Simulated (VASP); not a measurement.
# AlGaAs2 (P-4m2) in VASP: single point with PBE

Aim: the single point of AlGaAs2 with PBE.

Program: VASP 6.6.1. These are calculated values, not measurements. Logs are shortened: lines on timing, memory, paths and dates and some standing lists are left out, and cuts for length are marked.

## Step 1: The cell of the first run

It takes space group P-4m2 (No. 115, tetragonal). Conventional cell: a = 4.079 Å, b = 4.079 Å, c = 5.672 Å, α = 90.00°, β = 90.00°, γ = 90.00°. Within 3.3 Å of Al (site symmetry -4m2) lie 4 As at 2.48 Å. Ga (site symmetry -4m2) has 4 As at 2.49 Å within 3.3 Å. Within 3.3 Å of As (site symmetry 2mm) lie 2 Al at 2.48 Å and 2 Ga at 2.49 Å.

## Step 2: Single point, PBE

Contents of INCAR:

```
SYSTEM = AlGaAs2
PREC = Accurate ; ENCUT = 500
EDIFF = 1E-6 ; ISMEAR = 0
SIGMA = 0.1 ; LREAL = .FALSE.
LASPH = .TRUE. ; NELM = 120
ALGO = Normal ; ISIF = 2
LWAVE = .FALSE. ; LCHARG = .FALSE.
GGA = PE ; NBANDS = 21
GGA_COMPAT = .FALSE.
```

Contents of KPOINTS:

```
regular mesh
0
G
  4 4 4
  0 0 0
```

Contents of POSCAR:

```
AlGaAs2
1.0
    4.0791029687      0.0000000000      0.0000000000
    0.0000000000      4.0791029687      0.0000000000
    0.0000000000      0.0000000000      5.6721091306
Al Ga As
1 1 2
Direct
    0.5000000000      0.5000000000      0.5000000000
    0.0000000000      0.0000000000      0.0000000000
    0.5000000000      0.0000000000      0.2519632647
    0.0000000000      0.5000000000      0.7480367353
```

Potentials or basis: VASP PAW PBE potentials, release 64 (Al, Ga_d, As).

Launch:

```sh
> cat potpaw_PBE.64/Al/POTCAR potpaw_PBE.64/Ga_d/POTCAR potpaw_PBE.64/As/POTCAR > POTCAR
> mpirun -np 1 vasp_std > vasp.out
```

OUTCAR:

```text
SYSTEM = AlGaAs2
   PREC = Accurate
   ENCUT = 500
   EDIFF = 1E-6
   ISMEAR = 0
   LREAL = .FALSE.
   LASPH = .TRUE.
   NELM = 120
   ISIF = 2
   GGA = PE

 ion  position               nearest neighbor table
   1  0.500  0.500  0.500-   3 2.48   4 2.48   3 2.48   4 2.48
   2  0.000  0.000  0.000-   3 2.49   4 2.49   4 2.49   3 2.49
   3  0.500  0.000  0.252-   1 2.48   1 2.48   2 2.49   2 2.49
   4  0.000  0.500  0.748-   1 2.48   1 2.48   2 2.49   2 2.49

  LATTYP: Found a simple tetragonal cell.
 ALAT       =     4.0791029687
 C/A-ratio  =     1.3905285486

  Lattice vectors:

 A1 = (   4.0791029687,   0.0000000000,   0.0000000000)
 A2 = (   0.0000000000,   4.0791029687,   0.0000000000)
 A3 = (   0.0000000000,   0.0000000000,   5.6721091306)

Analysis of symmetry for initial positions (statically):
=====================================================================
 Subroutine PRICEL returns:
 Original cell was already a primitive cell.

 Routine SETGRP: Setting up the symmetry group for a
 simple tetragonal supercell.

 Subroutine GETGRP returns: Found  8 space group operations
 (whereof  8 operations were pure point group operations)
 out of a pool of 16 trial point group operations.

The static configuration has the point symmetry D_2d.

Analysis of symmetry for dynamics (positions and initial velocities):
=====================================================================
 Subroutine PRICEL returns:
 Original cell was already a primitive cell.

 Routine SETGRP: Setting up the symmetry group for a
 simple tetragonal supercell.

 Subroutine GETGRP returns: Found  8 space group operations
 (whereof  8 operations were pure point group operations)
 out of a pool of 16 trial point group operations.

The dynamic configuration has the point symmetry D_2d.

 Subroutine INISYM returns: Found  8 space group operations
 (whereof  8 operations are pure point group operations),
 and found     1 'primitive' translations

----------------------------------------------------------------------------------------

                                     Primitive cell

  volume of cell :      94.3787

  direct lattice vectors                    reciprocal lattice vectors
     4.079102969  0.000000000  0.000000000     0.245151938  0.000000000  0.000000000
     0.000000000  4.079102969  0.000000000     0.000000000  0.245151938  0.000000000
     0.000000000  0.000000000  5.672109131     0.000000000  0.000000000  0.176301262

  length of vectors
     4.079102969  4.079102969  5.672109131     0.245151938  0.245151938  0.176301262

  position of ions in fractional coordinates (direct lattice)
     0.500000000  0.500000000  0.500000000
     0.000000000  0.000000000  0.000000000
     0.500000000  0.000000000  0.251963265
     0.000000000  0.500000000  0.748036735

  ion indices of the primitive-cell ions
   primitive index   ion index
                 1           1
                 2           2
                 3           3
                 4           4

----------------------------------------------------------------------------------------

 KPOINTS: regular mesh

Automatic generation of k-mesh.
 Grid dimensions read from file:
 generate k-points for:    4    4    4

 Generating k-lattice:

  Cartesian coordinates                     Fractional coordinates (reciprocal lattice)
     0.061287985  0.000000000  0.000000000     0.250000000  0.000000000  0.000000000
     0.000000000  0.061287985  0.000000000     0.000000000  0.250000000  0.000000000
     0.000000000  0.000000000  0.044075316     0.000000000  0.000000000  0.250000000

  Length of vectors
     0.061287985  0.061287985  0.044075316

  Shift w.r.t. Gamma in fractional coordinates (k-lattice)
     0.000000000  0.000000000  0.000000000

 Subroutine IBZKPT returns following result:
 ===========================================

 Found     18 irreducible k-points:

 Following reciprocal coordinates:
            Coordinates               Weight
  0.000000  0.000000  0.000000      1.000000
  0.250000  0.000000  0.000000      4.000000
  0.500000  0.000000  0.000000      2.000000
  0.250000  0.250000  0.000000      4.000000
  0.500000  0.250000  0.000000      4.000000
  0.500000  0.500000  0.000000      1.000000
[... 10 lines left out ...]
  0.500000  0.250000  0.500000      4.000000
  0.500000  0.500000  0.500000      1.000000
   k-points           NKPTS =     18   k-points in BZ     NKDIM =     18   number of bands    NBANDS=     21
   number of dos      NEDOS =    301   number of ions     NIONS =      4
   total plane-waves  NPLWV =  37800
   dimension x,y,z NGX =    30 NGY =   30 NGZ =   42
   dimension x,y,z NGXF=    60 NGYF=   60 NGZF=   84
   ions per type =               1   1   2
   NGX,Y,Z   is equivalent  to a cutoff of  12.23, 12.23, 12.31 a.u.
   NGXF,Y,Z  is equivalent  to a cutoff of  24.45, 24.45, 24.62 a.u.
 SYSTEM =  AlGaAs2
   PREC   = accura    normal or accurate (medium, high low for compatibility)
   ISTART =      0    job   : 0-new  1-cont  2-samecut
   ICHARG =      2    charge: 1-file 2-atom 10-const
   ISPIN  =      1    spin polarized calculation?
   LNONCOLLINEAR =      F non collinear calculations
   LSORBIT =      F    spin-orbit coupling
   LASPH  =      T    aspherical Exc in radial PAW
   ENCUT  =  500.0 eV  36.75 Ry    6.06 a.u.   7.44  7.44 10.34*2*pi/ulx,y,z
   NELM   =    120;   NELMIN=  2; NELMDL= -5     # of ELM steps
   EDIFF  = 0.1E-05   stopping-criterion for ELM
   LREAL  =      F    real-space projection
   EDIFFG = 0.1E-04   stopping-criterion for IOM
   NSW    =      0    number of steps for IOM
   IBRION =     -1    ionic relax: 0-MD 1-quasi-New 2-CG
   NFREE  =      0    steps in history (QN), initial steepest desc. (CG)
   ISIF   =      2    stress and relaxation
   ISYM   =      2    0-nonsym 1-usesym 2-fastsym
   POTIM  = 0.5000    time-step for ionic-motion
   TEBEG  =    0.0;   TEEND  =   0.0 temperature during run
   PSTRESS=    0.0 pullay stress
   NELECT =      26.0000    total number of electrons
   NUPDOWN=      -1.0000    fix difference up-down
   EMIN   =  10.00;   EMAX   =-10.00  energy-range for DOS
   EFERMI =   0.00;   METHOD = LEGACY
   ISMEAR =     0;   SIGMA  =   0.10  broadening in eV -4-tet -1-fermi 0-gaus
   EFERMI_NEDOS =   21; number of points for ismear=-14 and -15
   IALGO  =     38    algorithm
   IMIX   =      4    mixing-type and parameters
     AMIX     =   0.40;   BMIX     =  1.00
     AMIX_MAG =   1.60;   BMIX_MAG =  1.00
  volume/ion in A,a.u.               =      23.59       159.22
  Fermi-wavevector in a.u.,A,eV,Ry     =   1.065225  2.012983 15.438586  1.134704
  Thomas-Fermi vector in A             =   2.200769
   LORBIT       =      0    0 simple, 1 ext, 2 COOP (PROOUT), +10 PAW based schemes
   GGA     = PE    functional components
   LHFCALC =     F    Hartree Fock is set to
   AEXX    =    0.0000 exact exchange contribution
   IVDW    =     0    specifies the selected vdW correction
   LEPSILON=     F    determine dielectric tensor
   LRPA    =     F    only Hartree local field effects (RPA)
 non-spin polarized calculation
 Gauss-broadening in eV      SIGMA  =   0.10
  energy-cutoff  :      500.00
  volume of cell :       94.38
 maximum number of plane-waves:      2437
 NGX is ok and might be reduce to    30
   NGX = 15   NGY = 15   NGZ = 21

 number of electron      26.0000027 magnetization

 Free energy of the ion-electron system (eV)
  ---------------------------------------------------
  ext. energy  EPLUGINS =         0.00000000
  ---------------------------------------------------
  free energy    TOTEN  =       -17.55479061 eV

  energy without entropy =      -17.55479061  energy(sigma->0) =      -17.55479061

 E-fermi :   3.9740     XC(G=0):  -9.1338

 val. band max:        3.5559178547   @ k =   0.0000   0.0000   0.0000
 cond. band min:       4.4050474584   @ k =   0.0000   0.0000   0.0000
 fundamental gap:      0.8491296037
 Fermi energy:         3.9739536584

 k-point     1 :       0.0000    0.0000    0.0000
  band No.  band energies     occupation
      1     -11.0548      2.00000
      2     -10.9963      2.00000
      3     -10.9963      2.00000
      4     -10.9628      2.00000
      5     -10.9364      2.00000
      6      -8.4796      2.00000
[... 13 lines left out ...]
     20      11.5608      0.00000
     21      12.6787      0.00000

 k-point     2 :       0.2500    0.0000    0.0000
  band No.  band energies     occupation
      1     -11.0476      2.00000
      2     -11.0106      2.00000
      3     -10.9955      2.00000
      4     -10.9583      2.00000
      5     -10.9402      2.00000
      6      -8.0722      2.00000
[... 13 lines left out ...]
     20      11.0626      0.00000
     21      11.5030      0.00000

 k-point     3 :       0.5000    0.0000    0.0000
  band No.  band energies     occupation
      1     -11.0465      2.00000
      2     -11.0188      2.00000
      3     -10.9947      2.00000
      4     -10.9533      2.00000
      5     -10.9440      2.00000
      6      -7.1761      2.00000
[... 13 lines left out ...]
     20       9.3023      0.00000
     21       9.6844      0.00000
[... 313 lines left out ...]
 k-point    17 :       0.5000    0.2500    0.5000
  band No.  band energies     occupation
      1     -11.0464      2.00000
      2     -11.0301      2.00000
      3     -10.9831      2.00000
      4     -10.9509      2.00000
      5     -10.9488      2.00000
      6      -6.7727      2.00000
[... 13 lines left out ...]
     20      11.0888      0.00000
     21      11.1029      0.00000

 k-point    18 :       0.5000    0.5000    0.5000
  band No.  band energies     occupation
      1     -11.0433      2.00000
      2     -11.0433      2.00000
      3     -10.9695      2.00000
      4     -10.9537      2.00000
      5     -10.9490      2.00000
      6      -6.3699      2.00000
[... 13 lines left out ...]
     20       9.4119      0.00000
     21       9.9626      0.00000

------------------------ aborting loop because EDIFF is reached ----------------------------------------

  FORCE on cell =-STRESS in cart. coord.  units (eV):
  Direction    XX          YY          ZZ          XY          YZ          ZX
  --------------------------------------------------------------------------------------
  -------------------------------------------------------------------------------------
  Total        0.1409453      0.1409453      0.1292175      0.0000000      0.0000000      0.0000000
  in kB        2.3926948      2.3926948      2.1936024      0.0000000      0.0000000      0.0000000
  external PRESSURE =       2.3263307 kB  Pullay stress =       0.0000000 kB

 VOLUME and BASIS-vectors are now :
 -----------------------------------------------------------------------------
  energy-cutoff  :      500.00
  volume of cell :       94.38
      direct lattice vectors                 reciprocal lattice vectors
     4.079102969  0.000000000  0.000000000     0.245151938  0.000000000  0.000000000
     0.000000000  4.079102969  0.000000000     0.000000000  0.245151938  0.000000000
     0.000000000  0.000000000  5.672109131     0.000000000  0.000000000  0.176301262

 POSITION                                       TOTAL-FORCE (eV/Angst)
 -----------------------------------------------------------------------------------
      2.03955      2.03955      2.83605         0.000000     -0.000000      0.000000
      0.00000      0.00000      0.00000         0.000000      0.000000      0.000000
      2.03955      0.00000      1.42916        -0.000000      0.000000      0.004575
      0.00000      2.03955      4.24295        -0.000000      0.000000     -0.004575
 -----------------------------------------------------------------------------------
    total drift:                               -0.000000     -0.000000     -0.000000

  FREE ENERGIE OF THE ION-ELECTRON SYSTEM (eV)
  ---------------------------------------------------
  free  energy   TOTEN  =       -17.5547906114 eV

  energy  without entropy=      -17.5547906114  energy(sigma->0) =      -17.55479061
```

Wall time 33 s (1 thread of Intel Xeon 8481C, shared host); peak memory 0.2 GiB.

Results:

```yaml
Free_energy: -17.5548 eV
Pressure: 0.2 GPa
Largest_force: 0.005 eV/Å
Band_gap_on_the_k_mesh: 0.85 eV
```

Forces on the atoms (eV/Å):
```
Al   0.000  0.000  0.000
Ga   0.000  0.000  0.000
As   0.000  0.000  0.005
As   0.000  0.000 -0.005
```
